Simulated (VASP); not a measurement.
# TiO2 (P4_2/mnm) in VASP: single point with PBE

Aim: the single point of TiO2 with PBE.

Program: VASP 6.6.1. These are calculated values, not measurements. Logs are shortened: lines on timing, memory, paths and dates and some standing lists are left out, and cuts for length are marked.

**What was measured.**

From “Shallow Valence Band of Rutile GeO2 and P-type Doping”, 2020, arxiv:2011.08928, for a bulk crystal of TiO2 at 1.6 K: band gap 3.03 eV (direct).

How close the calculation comes is told below.

## Step 1: The cell of the first run

It takes space group P4_2/mnm (No. 136, tetragonal). The conventional cell has a = 4.644 Å, b = 4.644 Å, c = 2.964 Å, α = 90.00°, β = 90.00°, γ = 90.00°. Ti (site symmetry mmm) has 6 O at 1.96 to 2.00 Å within 2.6 Å. O (site symmetry m2m) has 3 Ti at 1.96 to 2.00 Å and 1 O at 2.56 Å within 2.6 Å.

## Step 2: Single point, PBE

Input file INCAR:

```
SYSTEM = TiO2
PREC     = Accurate       ! precision mode
ENCUT    = 600            ! plane-wave cutoff, eV
EDIFF    = 1E-6           ! SCF threshold, eV
ISMEAR   = 0              ! smearing method
SIGMA    = 0.02           ! smearing width, eV
LREAL    = .FALSE.        ! projectors in reciprocal space
LASPH    = .TRUE.         ! aspherical terms in the spheres
NELM     = 120            ! most SCF steps
ALGO     = Normal         ! electronic algorithm
ISIF     = 2              ! what is computed and relaxed
LWAVE    = .FALSE.        ! write WAVECAR
LCHARG   = .FALSE.        ! write CHGCAR
GGA      = PE             ! functional
NBANDS   = 33             ! bands
GGA_COMPAT= .FALSE.
```

Input file KPOINTS:

```
Automatic mesh
0
G
  6 6 8
  0 0 0
```

Input file POSCAR:

```
TiO2
1.0
    4.6435105991      0.0000000000      0.0000000000
    0.0000000000      4.6435105991      0.0000000000
    0.0000000000      0.0000000000      2.9637112442
Ti O
2 4
Direct
    0.0000000000      0.0000000000      0.0000000000
    0.5000000000      0.5000000000      0.5000000000
    0.3051206009      0.3051206009      0.0000000000
    0.1948793991      0.8051206009      0.5000000000
    0.6948793991      0.6948793991      0.0000000000
    0.8051206009      0.1948793991      0.5000000000
```

Potentials or basis: VASP PAW PBE potentials, release 64 (Ti_sv, O).

Command:

```bash
$ cat potpaw_PBE.64/Ti_sv/POTCAR potpaw_PBE.64/O/POTCAR > POTCAR
$ mpirun -np 1 vasp_std > vasp.out
```

OUTCAR:

```text
SYSTEM = TiO2
   PREC = Accurate
   ENCUT = 600
   EDIFF = 1E-6
   ISMEAR = 0
   LREAL = .FALSE.
   LASPH = .TRUE.
   NELM = 120
   ISIF = 2
   GGA = PE

 ion  position               nearest neighbor table
   1  0.000  0.000  0.000-   4 1.96   6 1.96   4 1.96   6 1.96   5 2.00   3 2.00
   2  0.500  0.500  0.500-   3 1.96   5 1.96   3 1.96   5 1.96   4 2.00   6 2.00
   3  0.305  0.305  0.000-   2 1.96   2 1.96   1 2.00
   4  0.195  0.805  0.500-   1 1.96   1 1.96   2 2.00
   5  0.695  0.695  0.000-   2 1.96   2 1.96   1 2.00
   6  0.805  0.195  0.500-   1 1.96   1 1.96   2 2.00

  LATTYP: Found a simple tetragonal cell.
 ALAT       =     4.6435105991
 C/A-ratio  =     0.6382479766

  Lattice vectors:

 A1 = (   4.6435105991,   0.0000000000,   0.0000000000)
 A2 = (   0.0000000000,   4.6435105991,   0.0000000000)
 A3 = (   0.0000000000,   0.0000000000,   2.9637112442)

Analysis of symmetry for initial positions (statically):
=====================================================================
 Subroutine PRICEL returns:
 Original cell was already a primitive cell.

 Routine SETGRP: Setting up the symmetry group for a
 simple tetragonal supercell.

 Subroutine GETGRP returns: Found 16 space group operations
 (whereof  8 operations were pure point group operations)
 out of a pool of 16 trial point group operations.

The static configuration has the point symmetry D_2h.
 The point group associated with its full space group is D_4h.

Analysis of symmetry for dynamics (positions and initial velocities):
=====================================================================
 Subroutine PRICEL returns:
 Original cell was already a primitive cell.

 Routine SETGRP: Setting up the symmetry group for a
 simple tetragonal supercell.

 Subroutine GETGRP returns: Found 16 space group operations
 (whereof  8 operations were pure point group operations)
 out of a pool of 16 trial point group operations.

The dynamic configuration has the point symmetry D_2h.
 The point group associated with its full space group is D_4h.

 Subroutine INISYM returns: Found 16 space group operations
 (whereof  8 operations are pure point group operations),
 and found     1 'primitive' translations

----------------------------------------------------------------------------------------

                                     Primitive cell

  volume of cell :      63.9041

  direct lattice vectors                    reciprocal lattice vectors
     4.643510599  0.000000000  0.000000000     0.215354305  0.000000000  0.000000000
     0.000000000  4.643510599  0.000000000     0.000000000  0.215354305  0.000000000
     0.000000000  0.000000000  2.963711244     0.000000000  0.000000000  0.337414788

  length of vectors
     4.643510599  4.643510599  2.963711244     0.215354305  0.215354305  0.337414788

  position of ions in fractional coordinates (direct lattice)
     0.000000000  0.000000000  0.000000000
     0.500000000  0.500000000  0.500000000
     0.305120601  0.305120601  0.000000000
     0.194879399  0.805120601  0.500000000
     0.694879399  0.694879399  0.000000000
     0.805120601  0.194879399  0.500000000

  ion indices of the primitive-cell ions
   primitive index   ion index
                 1           1
                 2           2
                 3           3
                 4           4
                 5           5
                 6           6

----------------------------------------------------------------------------------------

 KPOINTS: Automatic mesh

Automatic generation of k-mesh.
 Grid dimensions read from file:
 generate k-points for:    6    6    8

 Generating k-lattice:

  Cartesian coordinates                     Fractional coordinates (reciprocal lattice)
     0.035892384  0.000000000  0.000000000     0.166666667  0.000000000  0.000000000
     0.000000000  0.035892384  0.000000000     0.000000000  0.166666667  0.000000000
     0.000000000  0.000000000  0.042176848     0.000000000  0.000000000  0.125000000

  Length of vectors
     0.035892384  0.035892384  0.042176848

  Shift w.r.t. Gamma in fractional coordinates (k-lattice)
     0.000000000  0.000000000  0.000000000

 Subroutine IBZKPT returns following result:
 ===========================================

 Found     50 irreducible k-points:

 Following reciprocal coordinates:
            Coordinates               Weight
  0.000000  0.000000  0.000000      1.000000
  0.166667  0.000000  0.000000      4.000000
  0.333333  0.000000  0.000000      4.000000
  0.500000  0.000000  0.000000      2.000000
  0.166667  0.166667  0.000000      4.000000
  0.333333  0.166667  0.000000      8.000000
[... 16 lines left out ...]
  0.333333  0.000000  0.250000      8.000000
  0.500000  0.000000  0.250000      4.000000
 [... further k-points ...]
   k-points           NKPTS =     50   k-points in BZ     NKDIM =     50   number of bands    NBANDS=     33
   number of dos      NEDOS =    301   number of ions     NIONS =      6
   total plane-waves  NPLWV =  38400
   dimension x,y,z NGX =    40 NGY =   40 NGZ =   24
   dimension x,y,z NGXF=    80 NGYF=   80 NGZF=   48
   ions per type =               2   4
   NGX,Y,Z   is equivalent  to a cutoff of  14.32, 14.32, 13.46 a.u.
   NGXF,Y,Z  is equivalent  to a cutoff of  28.64, 28.64, 26.93 a.u.
 SYSTEM =  TiO2
   PREC   = accura    normal or accurate (medium, high low for compatibility)
   ISTART =      0    job   : 0-new  1-cont  2-samecut
   ICHARG =      2    charge: 1-file 2-atom 10-const
   ISPIN  =      1    spin polarized calculation?
   LNONCOLLINEAR =      F non collinear calculations
   LSORBIT =      F    spin-orbit coupling
   LASPH  =      T    aspherical Exc in radial PAW
   ENCUT  =  600.0 eV  44.10 Ry    6.64 a.u.   9.27  9.27  5.92*2*pi/ulx,y,z
   NELM   =    120;   NELMIN=  2; NELMDL= -5     # of ELM steps
   EDIFF  = 0.1E-05   stopping-criterion for ELM
   LREAL  =      F    real-space projection
   EDIFFG = 0.1E-04   stopping-criterion for IOM
   NSW    =      0    number of steps for IOM
   IBRION =     -1    ionic relax: 0-MD 1-quasi-New 2-CG
   NFREE  =      0    steps in history (QN), initial steepest desc. (CG)
   ISIF   =      2    stress and relaxation
   ISYM   =      2    0-nonsym 1-usesym 2-fastsym
   POTIM  = 0.5000    time-step for ionic-motion
   TEBEG  =    0.0;   TEEND  =   0.0 temperature during run
   PSTRESS=    0.0 pullay stress
   NELECT =      48.0000    total number of electrons
   NUPDOWN=      -1.0000    fix difference up-down
   EMIN   =  10.00;   EMAX   =-10.00  energy-range for DOS
   EFERMI =   0.00;   METHOD = LEGACY
   ISMEAR =     0;   SIGMA  =   0.02  broadening in eV -4-tet -1-fermi 0-gaus
   EFERMI_NEDOS =   21; number of points for ismear=-14 and -15
   IALGO  =     38    algorithm
   IMIX   =      4    mixing-type and parameters
     AMIX     =   0.40;   BMIX     =  1.00
     AMIX_MAG =   1.60;   BMIX_MAG =  1.00
  volume/ion in A,a.u.               =      10.65        71.87
  Fermi-wavevector in a.u.,A,eV,Ry     =   1.488146  2.812189 30.131186  2.214580
  Thomas-Fermi vector in A             =   2.601218
   LORBIT       =      0    0 simple, 1 ext, 2 COOP (PROOUT), +10 PAW based schemes
   GGA     = PE    functional components
   LHFCALC =     F    Hartree Fock is set to
   AEXX    =    0.0000 exact exchange contribution
   IVDW    =     0    specifies the selected vdW correction
   LEPSILON=     F    determine dielectric tensor
   LRPA    =     F    only Hartree local field effects (RPA)
 non-spin polarized calculation
 Gauss-broadening in eV      SIGMA  =   0.02
  energy-cutoff  :      600.00
  volume of cell :       63.90
 maximum number of plane-waves:      2154
 NGX is ok and might be reduce to    40

 number of electron      47.9999980 magnetization

 Free energy of the ion-electron system (eV)
  ---------------------------------------------------
  ext. energy  EPLUGINS =         0.00000000
  ---------------------------------------------------
  free energy    TOTEN  =       -53.68453404 eV

  energy without entropy =      -53.68453404  energy(sigma->0) =      -53.68453404

 E-fermi :   4.6944     XC(G=0): -11.2844

 val. band max:        4.5745756653   @ k =   0.0000   0.0000   0.0000
 cond. band min:       6.4097603396   @ k =   0.0000   0.0000   0.0000
 fundamental gap:      1.8351846743
 Fermi energy:         4.6944134621

 k-point     1 :       0.0000    0.0000    0.0000
  band No.  band energies     occupation
      1     -52.3845      2.00000
      2     -52.3698      2.00000
      3     -28.6716      2.00000
      4     -28.6716      2.00000
      5     -28.5217      2.00000
      6     -28.5217      2.00000
[... 25 lines left out ...]
     32      11.0451      0.00000
     33      11.0451      0.00000

 k-point     2 :       0.1667    0.0000    0.0000
  band No.  band energies     occupation
      1     -52.3836      2.00000
      2     -52.3707      2.00000
      3     -28.6638      2.00000
      4     -28.6632      2.00000
      5     -28.5311      2.00000
      6     -28.5304      2.00000
[... 25 lines left out ...]
     32      10.9592      0.00000
     33      10.9770      0.00000

 k-point     3 :       0.3333    0.0000    0.0000
  band No.  band energies     occupation
      1     -52.3808      2.00000
      2     -52.3734      2.00000
      3     -28.6435      2.00000
      4     -28.6418      2.00000
      5     -28.5541      2.00000
      6     -28.5524      2.00000
[... 25 lines left out ...]
     32      10.7880      0.00000
     33      10.8219      0.00000

 k-point     4 :       0.5000    0.0000    0.0000
  band No.  band energies     occupation
      1     -52.3771      2.00000
      2     -52.3771      2.00000
      3     -28.6266      2.00000
      4     -28.6266      2.00000
      5     -28.5701      2.00000
      6     -28.5701      2.00000
[... 673 lines left out ...]
     32      10.1642      0.00000
     33      10.4980      0.00000

 k-point    23 :       0.3333    0.0000    0.2500
  band No.  band energies     occupation
      1     -52.3604      2.00000
      2     -52.3552      2.00000
      3     -28.6983      2.00000
      4     -28.6872      2.00000
      5     -28.5901      2.00000
      6     -28.5845      2.00000
[... 25 lines left out ...]
     32       9.7327      0.00000
     33      10.6388      0.00000

 k-point    24 :       0.5000    0.0000    0.2500
  band No.  band energies     occupation
      1     -52.3578      2.00000
      2     -52.3578      2.00000
      3     -28.6956      2.00000
      4     -28.6956      2.00000
      5     -28.5745      2.00000
      6     -28.5745      2.00000
[... 25 lines left out ...]
     32       9.5652      0.00000
     33      11.0306      0.00000

 [... further k-points ...]

------------------------ aborting loop because EDIFF is reached ----------------------------------------

  FORCE on cell =-STRESS in cart. coord.  units (eV):
  Direction    XX          YY          ZZ          XY          YZ          ZX
  --------------------------------------------------------------------------------------
  -------------------------------------------------------------------------------------
  Total        0.1303425      0.1303425      0.2598757     -0.0000000      0.0000000      0.0000000
  in kB        3.2678923      3.2678923      6.5154969     -0.0000000      0.0000000      0.0000000
  external PRESSURE =       4.3504271 kB  Pullay stress =       0.0000000 kB

 VOLUME and BASIS-vectors are now :
 -----------------------------------------------------------------------------
  energy-cutoff  :      600.00
  volume of cell :       63.90
      direct lattice vectors                 reciprocal lattice vectors
     4.643510599  0.000000000  0.000000000     0.215354305  0.000000000  0.000000000
     0.000000000  4.643510599  0.000000000     0.000000000  0.215354305  0.000000000
     0.000000000  0.000000000  2.963711244     0.000000000  0.000000000  0.337414788

 POSITION                                       TOTAL-FORCE (eV/Angst)
 -----------------------------------------------------------------------------------
      0.00000      0.00000      0.00000        -0.000000     -0.000000      0.000000
      2.32176      2.32176      1.48186        -0.000000     -0.000000      0.000000
      1.41683      1.41683      0.00000        -0.018116     -0.018116      0.000000
      0.90492      3.73859      1.48186         0.018116     -0.018116      0.000000
      3.22668      3.22668      0.00000         0.018116      0.018116     -0.000000
      3.73859      0.90492      1.48186        -0.018116      0.018116      0.000000
 -----------------------------------------------------------------------------------
    total drift:                                0.000000      0.000000     -0.000000

  FREE ENERGIE OF THE ION-ELECTRON SYSTEM (eV)
  ---------------------------------------------------
  free  energy   TOTEN  =       -53.6845340358 eV

  energy  without entropy=      -53.6845340358  energy(sigma->0) =      -53.68453404
```

It took 2.5 min on 1 thread of Intel Xeon 8481C, shared host; peak memory 0.25 GiB.

Results:

```yaml
Free_energy: -53.6845 eV
Pressure: 0.4 GPa
Largest_force: 0.026 eV/Å
Band_gap_on_the_k_mesh: 1.84 eV
```

Forces in eV/Å, atoms in the order of the input:
```
Ti   0.000  0.000  0.000
Ti   0.000  0.000  0.000
O   -0.018 -0.018  0.000
O    0.018 -0.018  0.000
O    0.018  0.018  0.000
O   -0.018  0.018  0.000
```

## Step 3: Comparison with measurements

Step 2. Against the measured gap of TiO2, 3.03 eV (direct; 1.6 K; quoted in “Shallow Valence Band of Rutile GeO2 and P-type Doping”, 2020, arxiv:2011.08928), the calculated 1.84 eV is off by -1.19 eV. 2 values of this kind are on record in papers (3.03 to 3.05 eV); this one was drawn at random among those near their median. The value is that of PBE on a finite k mesh, which can miss the band edges, without temperature or zero-point motion. Semilocal functionals fall short of measured gaps as a rule.
